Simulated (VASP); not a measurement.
# Al5In2Ga4BP12 (P1) in VASP: notebook

Runs on Al5In2Ga4BP12. Level: PBE. Tasks: relaxation of cell and atoms.

Everything below comes from runs of VASP 6.6.1. Logs are shortened: lines on timing, memory, paths and dates and some standing lists are left out, and cuts for length are marked.

### 1 The cell of the first run

The typed cell holds 24 atoms: a = 7.471 Å, b = 7.471 Å, c = 9.150 Å, α = 90.00°, β = 90.00°, γ = 120.00°.

### 2 Relaxation of cell and atoms, PBE

INCAR reads:

```
SYSTEM = Al5In2Ga4BP12
PREC = Accurate
ENCUT = 560
EDIFF = 1E-7
ISMEAR = 0
SIGMA = 0.1
LREAL = Auto
LASPH = .True.
NELM = 120
ALGO = Normal
ISIF = 3
LWAVE = .False.
LCHARG = .False.
GGA = PE
IBRION = 2
NSW = 70
EDIFFG = -0.04
ISYM = -1
GGA_COMPAT = .False.
NELMIN = 4
KPAR = 1
```

KPOINTS reads:

```
explicit points
4
Reciprocal
  0.25000000   0.25000000   0.25000000 2
  0.25000000   0.25000000   0.75000000 2
  0.25000000   0.75000000   0.25000000 2
  0.25000000   0.75000000   0.75000000 2
```

POSCAR reads:

```
Al5In2Ga4BP12
1.0
   -5.2827549600     -5.2827549600      0.0000000000
    0.0000000000      5.2827549600      5.2827549600
   -5.2827549600      5.2827549600     -5.2827549600
B Al P Ga In
1 5 12 4 2
Direct
    0.3341255718      0.1695837344      0.6699788282
    0.0017463209      0.0022954288      0.9983010255
    0.1650337477      0.3316605963      0.3326250076
    0.9975095365      0.4990088657      0.9997477718
    0.6645582468      0.8337107801      0.3334987394
    0.1648599606      0.8376456345      0.3303751948
    0.3304679934      0.1659972129      0.9169090078
    0.8345035034      0.1670068755      0.9192650513
    0.6663606810      0.3335683878      0.5810831342
    0.1707659561      0.3344354209      0.5825572560
    0.5004276998      0.5024455571      0.2451227296
    0.9954755199      0.4976013073      0.2507895065
    0.3318270439      0.6672927408      0.9135942309
    0.8377071253      0.6683493287      0.9128323706
    0.6657515965      0.8350675625      0.5811239068
    0.1633808160      0.8309860402      0.5823187563
    0.4907360471      0.9960436296      0.2461073357
    0.0000322460      0.0006662521      0.2500046970
    0.4984753345      0.0004076462      0.0000525705
    0.6697455726      0.3349742844      0.3335527001
    0.8345053981      0.6647120639      0.6697471113
    0.3322797250      0.6649700906      0.6667882253
    0.8352433905      0.1718140650      0.6692843532
    0.5002617932      0.4966680867      0.9998255989
```

Potentials or basis: VASP PAW PBE potentials, release 64 (B, Al, P, Ga_d, In_d).

On the command line:

```sh
cat potpaw_PBE.64/B/POTCAR potpaw_PBE.64/Al/POTCAR potpaw_PBE.64/P/POTCAR potpaw_PBE.64/Ga_d/POTCAR potpaw_PBE.64/In_d/POTCAR > POTCAR
mpirun -np 4 vasp_std > vasp.out
```

OUTCAR:

```text
SYSTEM = Al5In2Ga4BP12
   PREC = Accurate
   ENCUT = 560
   EDIFF = 1E-7
   ISMEAR = 0
   LREAL = Auto
   LASPH = .True.
   NELM = 120
   ISIF = 3
   GGA = PE
   IBRION = 2
   NSW = 70
   EDIFFG = -0.04
   ISYM = -1
   NELMIN = 4

 ion  position               nearest neighbor table
   1  0.334  0.170  0.670-   7 2.26  10 2.27   9 2.30  16 2.33
   2  0.002  0.002  0.998-   7 2.25   8 2.27  14 2.30  18 2.30
   3  0.165  0.332  0.333-  18 2.27  10 2.29  12 2.30  11 2.31
   4  0.998  0.499  1.000-   8 2.27  14 2.27  12 2.30  13 2.30  23 3.69
   5  0.665  0.834  0.333-  15 2.27  11 2.29  18 2.30  17 2.32
   6  0.165  0.838  0.330-  18 2.25  17 2.25  16 2.31  12 2.32
   7  0.330  0.166  0.917-   2 2.25   1 2.26  24 2.27  19 2.29
   8  0.835  0.167  0.919-   2 2.27   4 2.27  23 2.29  19 2.30
   9  0.666  0.334  0.581-  20 2.27  23 2.29  21 2.29   1 2.30
  10  0.171  0.334  0.583-   1 2.27  22 2.27   3 2.29  23 2.31
[... 10 lines left out ...]
  21  0.835  0.665  0.670-  14 2.22  16 2.27   9 2.29  15 2.34
  22  0.332  0.665  0.667-  13 2.26  10 2.27  15 2.30  16 2.30
  23  0.835  0.172  0.669-   9 2.29   8 2.29  10 2.31  15 2.32   4 3.69
  24  0.500  0.497  1.000-  11 2.24   7 2.27  14 2.32  13 2.33

IMPORTANT INFORMATION: All symmetrisations will be switched off!
NOSYMM: (Re-)initialisation of all symmetry stuff for point group C_1.

----------------------------------------------------------------------------------------

                                     Primitive cell

  volume of cell :     442.2855

  direct lattice vectors                    reciprocal lattice vectors
    -5.282754960 -5.282754960  0.000000000    -0.126196780 -0.063098390  0.063098390
     0.000000000  5.282754960  5.282754960    -0.063098390  0.063098390  0.126196780
    -5.282754960  5.282754960 -5.282754960    -0.063098390  0.063098390 -0.063098390

  length of vectors
     7.470943711  7.470943711  9.149999995     0.154558859  0.154558859  0.109289618

  position of ions in fractional coordinates (direct lattice)
     0.334125572  0.169583734  0.669978828
     0.001746321  0.002295429  0.998301025
     0.165033748  0.331660596  0.332625008
     0.997509536  0.499008866  0.999747772
     0.664558247  0.833710780  0.333498739
     0.164859961  0.837645634  0.330375195
[... 16 lines left out ...]
     0.835243390  0.171814065  0.669284353
     0.500261793  0.496668087  0.999825599

  ion indices of the primitive-cell ions
   primitive index   ion index
                 1           1
                 2           2
                 3           3
                 4           4
                 5           5
                 6           6
[... 16 lines left out ...]
                23          23
                24          24

----------------------------------------------------------------------------------------

 KPOINTS: explicit points

Read explicit list of k-points.

 Found      4 k-points:

 Following reciprocal coordinates:
            Coordinates               Weight
  0.250000  0.250000  0.250000      0.250000
  0.250000  0.250000  0.750000      0.250000
  0.250000  0.750000  0.250000      0.250000
  0.250000  0.750000  0.750000      0.250000
   k-points           NKPTS =      4   k-points in BZ     NKDIM =      4   number of bands    NBANDS=     96
   number of dos      NEDOS =    301   number of ions     NIONS =     24
   total plane-waves  NPLWV = 259200
   dimension x,y,z NGX =    60 NGY =   60 NGZ =   72
   dimension x,y,z NGXF=   120 NGYF=  120 NGZF=  144
   ions per type =               1   5  12   4   2
   NGX,Y,Z   is equivalent  to a cutoff of  13.35, 13.35, 13.08 a.u.
   NGXF,Y,Z  is equivalent  to a cutoff of  26.70, 26.70, 26.16 a.u.
 SYSTEM =  Al5In2Ga4BP12
   PREC   = accura    normal or accurate (medium, high low for compatibility)
   ISTART =      0    job   : 0-new  1-cont  2-samecut
   ICHARG =      2    charge: 1-file 2-atom 10-const
   ISPIN  =      1    spin polarized calculation?
   LNONCOLLINEAR =      F non collinear calculations
   LSORBIT =      F    spin-orbit coupling
   LASPH  =      T    aspherical Exc in radial PAW
   ENCUT  =  560.0 eV  41.16 Ry    6.42 a.u.  14.42 14.42 17.66*2*pi/ulx,y,z
   NELM   =    120;   NELMIN=  4; NELMDL= -5     # of ELM steps
   EDIFF  = 0.1E-06   stopping-criterion for ELM
   LREAL  =      T    real-space projection
   EDIFFG = -.4E-01   stopping-criterion for IOM
   NSW    =     70    number of steps for IOM
   IBRION =      2    ionic relax: 0-MD 1-quasi-New 2-CG
   NFREE  =      1    steps in history (QN), initial steepest desc. (CG)
   ISIF   =      3    stress and relaxation
   ISYM   =     -1    0-nonsym 1-usesym 2-fastsym
   POTIM  = 0.5000    time-step for ionic-motion
   TEBEG  =    0.0;   TEEND  =   0.0 temperature during run
   PSTRESS=    0.0 pullay stress
   NELECT =     156.0000    total number of electrons
   NUPDOWN=      -1.0000    fix difference up-down
   EMIN   =  10.00;   EMAX   =-10.00  energy-range for DOS
   EFERMI =   0.00;   METHOD = LEGACY
   ISMEAR =     0;   SIGMA  =   0.10  broadening in eV -4-tet -1-fermi 0-gaus
   EFERMI_NEDOS =   21; number of points for ismear=-14 and -15
   IALGO  =     38    algorithm
   IMIX   =      4    mixing-type and parameters
     AMIX     =   0.40;   BMIX     =  1.00
     AMIX_MAG =   1.60;   BMIX_MAG =  1.00
  volume/ion in A,a.u.               =      18.43       124.36
  Fermi-wavevector in a.u.,A,eV,Ry     =   1.156686  2.185820 18.203541  1.337923
  Thomas-Fermi vector in A             =   2.293304
   LORBIT       =      0    0 simple, 1 ext, 2 COOP (PROOUT), +10 PAW based schemes
   GGA     = PE    functional components
   LHFCALC =     F    Hartree Fock is set to
   AEXX    =    0.0000 exact exchange contribution
   IVDW    =     0    specifies the selected vdW correction
   LEPSILON=     F    determine dielectric tensor
   LRPA    =     F    only Hartree local field effects (RPA)
 conjugate gradient relaxation of ions
 non-spin polarized calculation
 Gauss-broadening in eV      SIGMA  =   0.10
  energy-cutoff  :      560.00
  volume of cell :      442.29
 maximum number of plane-waves:     13319
 NGX is ok and might be reduce to    60

--------------------------------------- Ionic step        1  -------------------------------------------

 number of electron     156.0000024 magnetization

 Free energy of the ion-electron system (eV)
  ---------------------------------------------------
  ext. energy  EPLUGINS =         0.00000000
  ---------------------------------------------------
  free energy    TOTEN  =      -111.45388373 eV

  energy without entropy =     -111.45388373  energy(sigma->0) =     -111.45388373

------------------------ aborting loop because EDIFF is reached ----------------------------------------

  FORCE on cell =-STRESS in cart. coord.  units (eV):
  Direction    XX          YY          ZZ          XY          YZ          ZX
  --------------------------------------------------------------------------------------
  -------------------------------------------------------------------------------------
  Total       42.8573718     39.9786951     42.7318572     -2.7978867     -3.2802112      0.0335973
  in kB      155.2506629    144.8226678    154.7959868    -10.1353338    -11.8825523      0.1217062
  external PRESSURE =     151.6231058 kB  Pullay stress =       0.0000000 kB
[... 45 lines left out ...]
--------------------------------------- Ionic step        2  -------------------------------------------

 number of electron     155.9999976 magnetization

 E-fermi :   3.9854     XC(G=0):  -8.9544

 val. band max:        3.4948478398   @ k =   0.2500   0.7500   0.2500
 cond. band min:       5.1453441585   @ k =   0.2500   0.7500   0.7500
 fundamental gap:      1.6504963187
 Fermi energy:         3.9853769756

 k-point     1 :       0.2500    0.2500    0.2500
  band No.  band energies     occupation
      1     -10.7751      2.00000
      2     -10.7567      2.00000
      3     -10.7514      2.00000
      4     -10.7464      2.00000
      5     -10.7331      2.00000
      6     -10.7167      2.00000
[... 361 lines left out ...]
     89       6.5350      0.00000
     90       6.8219      0.00000
 [bands above 90 left out]

------------------------ aborting loop because EDIFF is reached ----------------------------------------

  FORCE on cell =-STRESS in cart. coord.  units (eV):
  Direction    XX          YY          ZZ          XY          YZ          ZX
  --------------------------------------------------------------------------------------
  -------------------------------------------------------------------------------------
  Total      -24.5700998    -25.4502869    -25.5449138      1.6110963      2.2196533     -1.2807240
  in kB      -69.8548147    -72.3572592    -72.6262911      4.5804794      6.3106570     -3.6412038
  external PRESSURE =     -71.6127883 kB  Pullay stress =       0.0000000 kB
[... 97 lines left out ...]
  FREE ENERGIE OF THE ION-ELECTRON SYSTEM (eV)
  ---------------------------------------------------
  free  energy   TOTEN  =      -115.7412780457 eV

  energy  without entropy=     -115.7412780457  energy(sigma->0) =     -115.74127805

[... ionic steps 4 to 14 ...]

--------------------------------------- Ionic step       15  -------------------------------------------

 number of electron     155.9999992 magnetization

------------------------ aborting loop because EDIFF is reached ----------------------------------------
[... 111 lines left out ...]
--------------------------------------- Ionic step       17  -------------------------------------------

 number of electron     155.9999993 magnetization

 Free energy of the ion-electron system (eV)
  ---------------------------------------------------
  ext. energy  EPLUGINS =         0.00000000
  ---------------------------------------------------
  free energy    TOTEN  =      -116.64765997 eV

  energy without entropy =     -116.64765997  energy(sigma->0) =     -116.64765997

 E-fermi :   5.1401     XC(G=0):  -9.4676

 val. band max:        4.6290712741   @ k =   0.2500   0.7500   0.2500
 cond. band min:       6.3213387901   @ k =   0.2500   0.7500   0.7500
 fundamental gap:      1.6922675161
 Fermi energy:         5.1400897035

 k-point     1 :       0.2500    0.2500    0.2500
  band No.  band energies     occupation
      1      -9.7510      2.00000
      2      -9.7211      2.00000
      3      -9.7107      2.00000
      4      -9.6997      2.00000
      5      -9.6831      2.00000
      6      -9.6741      2.00000
[... 361 lines left out ...]
     89       8.0300      0.00000
     90       8.1207      0.00000
 [bands above 90 left out]

------------------------ aborting loop because EDIFF is reached ----------------------------------------

  FORCE on cell =-STRESS in cart. coord.  units (eV):
  Direction    XX          YY          ZZ          XY          YZ          ZX
  --------------------------------------------------------------------------------------
  -------------------------------------------------------------------------------------
  Total       -0.1157353     -0.1530102     -0.1171820     -0.0094805      0.0095940     -0.0212997
  in kB       -0.3718469     -0.4916077     -0.3764950     -0.0304601      0.0308247     -0.0684341
  external PRESSURE =      -0.4133166 kB  Pullay stress =       0.0000000 kB
[... 39 lines left out ...]
  FREE ENERGIE OF THE ION-ELECTRON SYSTEM (eV)
  ---------------------------------------------------
  free  energy   TOTEN  =      -116.6476599689 eV

  energy  without entropy=     -116.6476599689  energy(sigma->0) =     -116.64765997

 reached required accuracy - stopping structural energy minimisation
```

Run time: 13 min. Hardware: 4 MPI ranks of AMD EPYC 9R45 (Zen 5), shared host; peak memory 0.28 GiB.

What came out:

```yaml
Free_energy: -116.6477 eV
Relaxed_volume: 20.78 Å³/atom
Relaxed_cell: a = 7.760 Å, b = 7.742 Å, c = 9.531 Å, α = 90.13°, β = 89.67°, γ = 119.44°
Space_group_after_relaxing_to_0.1_Å: P1 (No. 1)
Energy_gained_by_relaxing: 216.4 meV/atom
Ionic_steps: 17
Pressure_after_relaxing: 0.0 GPa
Largest_force_after_relaxing: 0.022 eV/Å
Band_gap_on_the_k_mesh: 1.69 eV (least direct gap 1.75 eV)
```

Forces in eV/Å, atoms in the order of the input:
```
B   -0.003  0.005 -0.017
Al   0.001  0.002 -0.011
Al   0.002 -0.012  0.008
Al  -0.003  0.001  0.006
Al  -0.003 -0.002  0.000
Al  -0.004 -0.004 -0.005
P    0.002 -0.002 -0.005
P    0.002 -0.005  0.000
P   -0.001 -0.003 -0.006
P    0.003  0.002 -0.004
P    0.006 -0.001 -0.002
P   -0.014  0.009 -0.014
P    0.003  0.003  0.009
P    0.004  0.004  0.002
P   -0.009  0.007 -0.007
P   -0.007  0.004  0.006
P   -0.002  0.000  0.003
P    0.000 -0.011  0.002
Ga  -0.002  0.005  0.001
Ga   0.014  0.003  0.006
Ga   0.001 -0.009  0.006
Ga   0.010  0.000  0.006
In  -0.003  0.001  0.006
In   0.002  0.005  0.008
```

Step by step:
```tsv
step	energy change (eV)	largest force (eV/Å)	pressure (GPa)	volume (Å³)
1	0.0000	4.4235	15.16	442.29
2	-3.1030	1.0181	-7.16	563.54
3	-4.2874	1.7035	-1.75	515.10
4	-4.2879	1.7356	-1.52	513.57
5	-4.7935	1.1512	-0.63	505.08
6	-4.9974	0.6007	0.67	495.52
7	-5.0964	0.3785	-0.08	499.52
8	-5.0989	0.3911	-0.21	500.26
9	-5.1511	0.2510	-0.07	499.16
10	-5.1565	0.2120	0.00	498.67
11	-5.1737	0.2040	0.04	498.27
12	-5.1768	0.1992	0.08	498.02
13	-5.1888	0.1120	-0.06	498.81
14	-5.1894	0.1175	-0.10	499.05
15	-5.1932	0.0412	0.07	498.00
16	-5.1933	0.0439	0.05	498.13
17	-5.1938	0.0218	-0.04	498.67
```

Final structure:
```
B Al P Ga In
1.0
    -5.51781   -5.45677    0.02206
    -0.02165    5.45625    5.49260
    -5.52378    5.48472   -5.49958
B Al P Ga In
1 5 12 4 2
Direct
  0.33351 0.16412 0.66413
  0.00793 0.00216 0.99303
  0.16931 0.32779 0.34074
  0.00112 0.50180 0.01303
  0.66686 0.83546 0.32492
  0.16872 0.84014 0.33907
  0.32521 0.15392 0.87805
  0.83413 0.16950 0.93390
  0.62395 0.32069 0.59135
  0.19717 0.31966 0.59015
  0.49663 0.49899 0.25423
  0.99875 0.49994 0.26747
  0.32133 0.67392 0.91182
  0.85065 0.67277 0.91265
  0.66071 0.82295 0.57454
  0.18317 0.86803 0.58791
  0.49428 0.00114 0.24489
  0.00368 0.00154 0.24451
  0.49327 0.00370 0.99289
  0.65598 0.32846 0.34108
  0.83404 0.66814 0.66371
  0.33254 0.66752 0.66273
  0.83639 0.17102 0.66916
  0.49644 0.49354 0.98953
```

Levels at points of the mesh, in eV from the valence-band top:
```csv
k point,band 74,band 75,band 76,band 77,band 78,band 79,band 80,band 81,band 82,band 83
"(0.25, 0.25, 0.25)",-0.96,-0.84,-0.79,-0.53,-0.43,2.39,2.62,2.65,2.96,3.08
```

Caveat: spin-orbit coupling is left out, which moves the levels of the heavy elements; a shifted mesh leaves out Γ, where band edges can lie. A k mesh can miss the band edges.

(Part 1 of 2 ends here.)
